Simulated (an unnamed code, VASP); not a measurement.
Two plane-wave programs on Te2Mo

INCAR

```
ALGO = Normal
EDIFF = 1E-7
EDIFFG = -0.005
ENCUT = 600
GGA = PE
IBRION = 2
ISIF = 3
ISMEAR = 0
IVDW = 12
KPAR = 4
LASPH = True
LCHARG = False
LREAL = False
LWAVE = False
NELM = 80
NSW = 100
PREC = Accurate
SIGMA = 0.02
```

Contents of KPOINTS:

```
k-points
0
Gamma
  12 12 2
```

POSCAR

```
Te2Mo
1.0
    3.4958425916      0.0000000000      0.0000000000
   -1.7479212958      3.0274884920      0.0000000000
    0.0000000000      0.0000000000     21.3301960594
Te Mo
6 3
Direct
    0.0000000000      0.0000000000      0.9147974217
    0.3333333333      0.6666666667      0.5935758889
    0.3333333333      0.6666666667      0.2359238659
    0.3333333333      0.6666666667      0.7640761341
    0.3333333333      0.6666666667      0.4064241111
    0.0000000000      0.0000000000      0.0852025783
    0.0000000000      0.0000000000      0.6788001836
    0.0000000000      0.0000000000      0.3211998164
    0.3333333333      0.6666666667      0.0000000000
```

Input for the unnamed code:

```yaml
crystal:
  lattice:
    - [3.4958426019, 0.0, 0.0]
    - [-1.747921301, 3.0274885008, 0.0]
    - [0.0, 0.0, 21.3301951281]
  atoms:
    - { symbol: Te, position: [0.0, 0.0, 0.9147974148] }
    - { symbol: Te, position: [0.3333333333, 0.6666666667, 0.5935759076] }
    - { symbol: Te, position: [0.3333333333, 0.6666666667, 0.2359238458] }
    - { symbol: Te, position: [0.3333333333, 0.6666666667, 0.7640761542] }
    - { symbol: Te, position: [0.3333333333, 0.6666666667, 0.4064240924] }
    - { symbol: Te, position: [0.0, 0.0, 0.0852025852] }
    - { symbol: Mo, position: [0.0, 0.0, 0.6788002082] }
    - { symbol: Mo, position: [0.0, 0.0, 0.3211997918] }
    - { symbol: Mo, position: [0.3333333333, 0.6666666667, 0.0] }
basis:
  ecutwfc: 420
kpoints:
  mp_grid: { grid: [12, 12, 2] }
hamiltonian:
  xc: pbe
  dispersion: d3bj
scf:
  occupations: { method: gaussian, width: 0.02 }
output:
  forces: true
  stress: true
  eigenvalues: true
relax:
  adjacent_minimum: "off"
  f_tol: 0.005
  max_steps: 80
  cell: { stress_tol: 0.05 }
```

Alike in both runs: task relaxation of cell and atoms; functional PBE; dispersion D3(BJ); k mesh 12 × 12 × 2; occupations gaussian, width 0.02 eV; no spin polarisation.

|  | VASP | unnamed code |
| --- | --- | --- |
| version | VASP 6.6.1 | unnamed code |
| potentials or method | VASP PAW PBE potentials, release 64 (Te, Mo_sv) | scalar-relativistic, plane waves, PAW |
| plane-wave cutoff (eV) | 600 | 420 |
| valence electrons in the cell | 78 | 138 |

|  | VASP | unnamed code | unnamed code less VASP |
| --- | --- | --- | --- |
| gap on the k mesh at the Fermi level, each at its own relaxed structure (eV) | 0.70 | 0.71 | +0.010 |
| relaxed volume (Å³/atom) | 25.02 | 25.07 | +0.048 |
| relaxed length of the cell vector where the two differ most in proportion (Å) | 3.494 | 3.497 | +0.0025 |

VASP's potentials hold 78 valence electrons a cell and the unnamed code's 138, so a difference there can come from the potentials and not from the codes. The unnamed code's warnings: relaxed geometry near dispersion switch.

Spin-orbit coupling is off throughout.

Run times:

|  | unnamed code | VASP |
| --- | --- | --- |
| wall time | 144 s | not given |
| run on | 1 thread | 4 cores (one MPI rank each) |
| processor | Intel Xeon 6975P-C (Granite Rapids) | virtual AMD Turin |
| launch command | `dft run input.yaml --threads 1 --pin off --max-ram 3072MiB --backend cpu --events-out ev --progress --plain --runs-dir out` | `mpirun -np 4 vasp_std > vasp.out` |

Each time is that of a single run on a host shared with other jobs, which can slow it. The unnamed code's time covers its whole relaxation, of 4 steps. The unnamed code was a development build.
